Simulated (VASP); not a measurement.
The system is Al5In2Ga4BP12.

```xyz
24
Lattice="-5.2828 -5.2828 0.0000 0.0000 5.2828 5.2828 -5.2828 5.2828 -5.2828" Properties=species:S:1:pos:R:3 pbc="T T T"
B    -5.3044    2.6701   -2.6435
Al   -5.2830    5.2767   -5.2617
Al   -2.6290    2.6374   -0.0051
Al  -10.5510    2.6480   -2.6453
Al   -5.2725    2.6554    2.6425
Al   -2.6162    5.2995    2.6798
P    -6.5896    3.9749   -3.9669
P    -9.2647    1.3300   -3.9740
P    -6.5899    1.3117   -1.3076
P    -3.9796    3.9421   -1.3108
P    -3.9386    1.3056    1.3594
P    -6.5837   -1.3053    1.3038
P    -6.5793    6.5985   -1.3012
P    -9.2477    3.9276   -1.2915
P    -6.5869    3.9644    1.3415
P    -3.9393    6.6030    1.3136
P    -3.8926    3.9695    3.9617
P    -1.3209    1.3241   -1.3172
Ga   -2.6336   -2.6309    0.0019
Ga   -5.3002   -0.0064    0.0075
Ga   -7.9466    2.6411   -0.0266
Ga   -5.2778    5.2800   -0.0096
In   -7.9481    0.0309   -2.6280
In   -7.9246    5.2628   -2.6581
```

```yaml
Program: VASP 6.6.1
Task: relaxation of cell and atoms
Functional: PBE
Potentials_or_basis: VASP PAW PBE potentials, release 64 (B, Al, P, Ga_d, In_d)
Cutoff: 560 eV
k_mesh: 2 × 2 × 2, shifted
Occupations: gaussian, width 0.1 eV
Spin: no spin polarisation
```

At the start: pressure 15.2 GPa; volume 18.43 Å³/atom.

Question: How do energy, volume and symmetry change on relaxing?

Answer: Over 17 steps the energy falls by 216.4 meV/atom and the volume is 20.78 Å³/atom (+12.7 %); space group P1 (No. 1, to 0.1 Å) before and after.

Step by step:
```tsv
step	energy change (eV)	largest force (eV/Å)	pressure (GPa)	volume (Å³)
1	0.0000	4.4235	15.16	442.29
2	-3.1030	1.0181	-7.16	563.54
3	-4.2874	1.7035	-1.75	515.10
4	-4.2879	1.7356	-1.52	513.57
5	-4.7935	1.1512	-0.63	505.08
6	-4.9974	0.6007	0.67	495.52
7	-5.0964	0.3785	-0.08	499.52
8	-5.0989	0.3911	-0.21	500.26
9	-5.1511	0.2510	-0.07	499.16
10	-5.1565	0.2120	0.00	498.67
11	-5.1737	0.2040	0.04	498.27
12	-5.1768	0.1992	0.08	498.02
13	-5.1888	0.1120	-0.06	498.81
14	-5.1894	0.1175	-0.10	499.05
15	-5.1932	0.0412	0.07	498.00
16	-5.1933	0.0439	0.05	498.13
17	-5.1938	0.0218	-0.04	498.67
```

Final structure:
```cif
data_structure
_symmetry_space_group_name_H-M 'P 1'
_symmetry_Int_Tables_number 1
_cell_length_a 7.7603
_cell_length_b 7.7421
_cell_length_c 9.5310
_cell_angle_alpha 90.125
_cell_angle_beta 89.668
_cell_angle_gamma 119.442
_cell_volume 498.67
loop_
_atom_site_label
_atom_site_type_symbol
_atom_site_fract_x
_atom_site_fract_y
_atom_site_fract_z
_atom_site_occupancy
B1 B 0.33351 0.16412 0.66413 1
Al1 Al 0.00793 0.00216 0.99303 1
Al2 Al 0.16931 0.32779 0.34074 1
Al3 Al 0.00112 0.50180 0.01303 1
Al4 Al 0.66686 0.83546 0.32492 1
Al5 Al 0.16872 0.84014 0.33907 1
P1 P 0.32521 0.15392 0.87805 1
P2 P 0.83413 0.16950 0.93390 1
P3 P 0.62395 0.32069 0.59135 1
P4 P 0.19717 0.31966 0.59015 1
P5 P 0.49663 0.49899 0.25423 1
P6 P 0.99875 0.49994 0.26747 1
P7 P 0.32133 0.67392 0.91182 1
P8 P 0.85065 0.67277 0.91265 1
P9 P 0.66071 0.82295 0.57454 1
P10 P 0.18317 0.86803 0.58791 1
P11 P 0.49428 0.00114 0.24489 1
P12 P 0.00368 0.00154 0.24451 1
Ga1 Ga 0.49327 0.00370 0.99289 1
Ga2 Ga 0.65598 0.32846 0.34108 1
Ga3 Ga 0.83404 0.66814 0.66371 1
Ga4 Ga 0.33254 0.66752 0.66273 1
In1 In 0.83639 0.17102 0.66916 1
In2 In 0.49644 0.49354 0.98953 1
```

Timing: the PBE cell relaxation behind this (24 atoms in its input) took 13 min of wall time on 4 MPI ranks of AMD EPYC 9R45 (Zen 5). Command: `mpirun -np 4 vasp_std > vasp.out`. The host was shared with other jobs, which can slow a run.
